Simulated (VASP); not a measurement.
# TaN (Fm-3m) in VASP: further runs, part 2 of 2

VASP 6.6.1. Earlier steps stand in the parts before.

## (3) Relaxation of cell and atoms, PBE

This run uses another cell than the first one, of 10.81 Å³/atom.

INCAR reads:

```
PREC = Accurate ; ENCUT = 600
EDIFF = 1E-7 ; ISMEAR = -1
SIGMA = 0.5 ; LREAL = F
LASPH = T ; NELM = 120
ALGO = Normal ; ISIF = 3
LWAVE = F ; LCHARG = F
GGA = PE ; IBRION = 2
NSW = 80 ; EDIFFG = -0.005
GGA_COMPAT = F ; NELMIN = 4
```

KPOINTS reads:

```
regular mesh
0
Gamma
  15 15 15
```

POSCAR reads:

```
TaN
1.0
    0.0000000000      2.2113230000      2.2113230000
    2.2113230000      0.0000000000      2.2113230000
    2.2113230000      2.2113230000      0.0000000000
Ta N
1 1
Direct
    0.5000000000      0.5000000000      0.5000000000
    0.0000000000      0.0000000000      0.0000000000
```

Potentials or basis: VASP PAW PBE potentials, release 64 (Ta_pv, N).

Launch:

```bash
> cat potpaw_PBE.64/Ta_pv/POTCAR potpaw_PBE.64/N/POTCAR > POTCAR
> mpirun -np 1 vasp_std > vasp.out
```

OUTCAR:

```text
PREC = Accurate
   ENCUT = 600
   EDIFF = 1E-7
   ISMEAR = -1
   LREAL = F
   LASPH = T
   NELM = 120
   ISIF = 3
   GGA = PE
   IBRION = 2
   NSW = 80
   EDIFFG = -0.005
   NELMIN = 4

 ion  position               nearest neighbor table
   1  0.500  0.500  0.500-   2 2.21   2 2.21   2 2.21   2 2.21   2 2.21   2 2.21
   2  0.000  0.000  0.000-   1 2.21   1 2.21   1 2.21   1 2.21   1 2.21   1 2.21

  LATTYP: Found a face centered cubic cell.
 ALAT       =     4.4226460000

  Lattice vectors:

 A1 = (   0.0000000000,   2.2113230000,   2.2113230000)
 A2 = (   2.2113230000,   0.0000000000,   2.2113230000)
 A3 = (   2.2113230000,   2.2113230000,   0.0000000000)

Analysis of symmetry for initial positions (statically):
=====================================================================
 Subroutine PRICEL returns:
 Original cell was already a primitive cell.

 Routine SETGRP: Setting up the symmetry group for a
 face centered cubic supercell.

 Subroutine GETGRP returns: Found 48 space group operations
 (whereof 48 operations were pure point group operations)
 out of a pool of 48 trial point group operations.

The static configuration has the point symmetry O_h .

Analysis of symmetry for dynamics (positions and initial velocities):
=====================================================================
 Subroutine PRICEL returns:
 Original cell was already a primitive cell.

 Routine SETGRP: Setting up the symmetry group for a
[... 230 lines left out ...]
  ---------------------------------------------------
  ext. energy  EPLUGINS =         0.00000000
  ---------------------------------------------------
  free energy    TOTEN  =       -22.18540661 eV

  energy without entropy =      -21.45049062  energy(sigma->0) =      -21.81794861

 E-fermi :   9.1285     XC(G=0): -13.2794

 val. band max:        9.1163361960   @ k =  -0.2667   0.1333   0.0000
 cond. band min:       9.1301603366   @ k =   0.4667   0.1333   0.0667
 fundamental gap:      0.0138241406
 Fermi energy:         9.1284945771

 k-point     1 :       0.0000    0.0000    0.0000
  band No.  band energies     occupation
      1     -26.5314      2.00000
      2     -26.5314      2.00000
      3     -26.5314      2.00000
      4      -9.4076      2.00000
      5       5.4798      1.99865
      6       5.4798      1.99865
      7       5.4798      1.99865
      8       7.2281      1.95627
      9       7.2281      1.95627
     10       7.2281      1.95627
     11       9.3239      0.80709
     12       9.3239      0.80709
[... 331 lines left out ...]
 k-point    24 :       0.2000    0.1333    0.0000
  band No.  band energies     occupation
      1     -26.7504      2.00000
      2     -26.5954      2.00000
      3     -26.5875      2.00000
      4      -8.6304      2.00000
      5       2.2543      2.00000
      6       4.2807      1.99988
      7       4.4363      1.99983
      8       6.4533      1.99055
      9       9.2282      0.90063
     10       9.2797      0.84992
     11      10.2149      0.20443
     12      11.0106      0.04532

 [... further k-points ...]

------------------------ aborting loop because EDIFF is reached ----------------------------------------

  FORCE on cell =-STRESS in cart. coord.  units (eV):
  Direction    XX          YY          ZZ          XY          YZ          ZX
  --------------------------------------------------------------------------------------
  -------------------------------------------------------------------------------------
  Total       -0.0013077     -0.0013077     -0.0013077      0.0000000     -0.0000000      0.0000000
  in kB       -0.0958529     -0.0958529     -0.0958529      0.0000000     -0.0000000      0.0000000
  external PRESSURE =      -0.0958529 kB  Pullay stress =       0.0000000 kB
[... 17 lines left out ...]
  FREE ENERGIE OF THE ION-ELECTRON SYSTEM (eV)
  ---------------------------------------------------
  free  energy   TOTEN  =       -22.1854066055 eV

  energy  without entropy=      -21.4504906223  energy(sigma->0) =      -21.81794861

 reached required accuracy - stopping structural energy minimisation
```

It took 2.1 min on 1 thread of Intel Xeon (Emerald Rapids), shared host; peak memory 0.19 GiB.

What came out:

```
Free energy                           : -22.1854 eV
Relaxed volume                        : 10.93 Å³/atom
Relaxed cell                          : a = 3.138 Å, b = 3.138 Å, c = 3.138 Å, α = 60.00°, β = 60.00°, γ = 60.00°
Space group after relaxing (to 0.1 Å) : Fm-3m (No. 225)
Energy gained by relaxing             : 1.2 meV/atom
Ionic steps                           : 3
Pressure after relaxing               : 0.0 GPa
Band gap on the k mesh                : zero (bands 8 and 9 overlap by 3.76 eV)
```

Step by step:
```tsv
step	energy change (eV)	largest force (eV/Å)	pressure (GPa)	volume (Å³)
1	0.0000	0.0000	3.34	21.63
2	0.0075	0.0000	-6.38	22.34
3	-0.0024	0.0000	-0.01	21.86
```

Final structure:
```
CELL_PARAMETERS angstrom
0.00000 2.21917 2.21917
2.21917 0.00000 2.21917
2.21917 2.21917 0.00000
ATOMIC_POSITIONS crystal
Ta 0.50000 0.50000 0.50000
N 0.00000 0.00000 0.00000
```

Caveat: the highest band is partly filled, so the run has too few bands; so wide a smearing shifts energies and pressures; spin-orbit coupling is left out, which moves the levels of the heavy elements.

## (4) Single point, PBE

INCAR reads:

```
SYSTEM = TaN
PREC = Accurate
ENCUT = 600
EDIFF = 1E-6
ISMEAR = -1
SIGMA = 0.5
LREAL = .FALSE.
LASPH = .TRUE.
NELM = 120
ALGO = Normal
ISIF = 2
LWAVE = .FALSE.
LCHARG = .FALSE.
GGA = PE
NBANDS = 78
GGA_COMPAT = .FALSE.
```

KPOINTS reads:

```
Automatic mesh
0
G
  4 4 4
  0 0 0
```

POSCAR reads:

```
TaN
1.0
    0.0000000000      4.4341805489      4.4341805489
    4.4341805489      0.0000000000      4.4341805489
    4.4341805489      4.4341805489      0.0000000000
Ta N
8 8
Direct
    0.2500000000      0.2500000000      0.2500000000
    0.2500000000      0.2500000000      0.7500000000
    0.2500000000      0.7500000000      0.2500000000
    0.2500000000      0.7500000000      0.7500000000
    0.7500000000      0.2500000000      0.2500000000
    0.7500000000      0.2500000000      0.7500000000
    0.7500000000      0.7500000000      0.2500000000
    0.7500000000      0.7500000000      0.7500000000
    0.0000000000      0.0000000000      0.0000000000
    0.0000000000      0.0000000000      0.5000000000
    0.0000000000      0.5000000000      0.0000000000
    0.0000000000      0.5000000000      0.5000000000
    0.5000000000      0.0000000000      0.0000000000
    0.5000000000      0.0000000000      0.5000000000
    0.5000000000      0.5000000000      0.0000000000
    0.5000000000      0.5000000000      0.5000000000
```

Launch:

```bash
> cat potpaw_PBE.64/Ta_pv/POTCAR potpaw_PBE.64/N/POTCAR > POTCAR
> mpirun -np 1 vasp_std > vasp.out
```

Run time: 13 min. Hardware: 1 thread of Intel Xeon (Emerald Rapids), shared host; peak memory 0.4 GiB.

It converged, with:

* Free energy: -177.4504 eV
* Pressure: 0.7 GPa
* Band gap on the k mesh: zero (bands 64 and 65 overlap by 1.03 eV)

Levels at points of the mesh, in eV from the Fermi level:
```tsv
k point	band 59	band 60	band 61	band 62	band 63	band 64	band 65	band 66
(0.00, 0.00, 0.00)	-3.67	-1.92	-1.92	-1.92	0.18	0.18	1.40	1.95
(0.50, 0.00, 0.00)	-1.88	-1.88	-1.88	-1.88	-0.65	-0.65	-0.26	-0.26
(0.50, 0.50, 0.00)	-0.07	-0.07	-0.07	-0.07	0.53	0.53	0.53	0.53
```

Caveat: the highest band is partly filled, so the run has too few bands; so wide a smearing shifts energies and pressures; spin-orbit coupling is left out, which moves the levels of the heavy elements.

## (5) The runs side by side

```tsv
task	cell	k mesh	gap on the mesh (eV)	pressure (GPa)
single point	a = 3.135 Å, angles 60.0°, 2 atoms, atomic positions A	15 × 15 × 15	none	0.9
relaxation of cell and atoms	relaxed from a = 3.127 Å, angles 60.0°, 2 atoms, atomic positions A	15 × 15 × 15	none	0.0
single point	a = 6.271 Å, angles 60.0°, 16 atoms, atomic positions B	4 × 4 × 4	none	0.7
```

Alike in all rows: level PBE; potentials or basis VASP PAW PBE potentials, release 64 (Ta_pv, N); no spin polarisation; cutoff (eV) 600; smearing fermi-dirac 0.5 eV.

Caveats: so wide a smearing shifts energies and pressures; spin-orbit coupling is left out, which moves the levels of the heavy elements; the highest band is partly filled, so the run has too few bands (at least some runs).

Total energies depend on the potentials used, so only differences within one code and one set of settings carry meaning.

The gap in the log of VASP goes by the Fermi energy; the results here count the filled bands.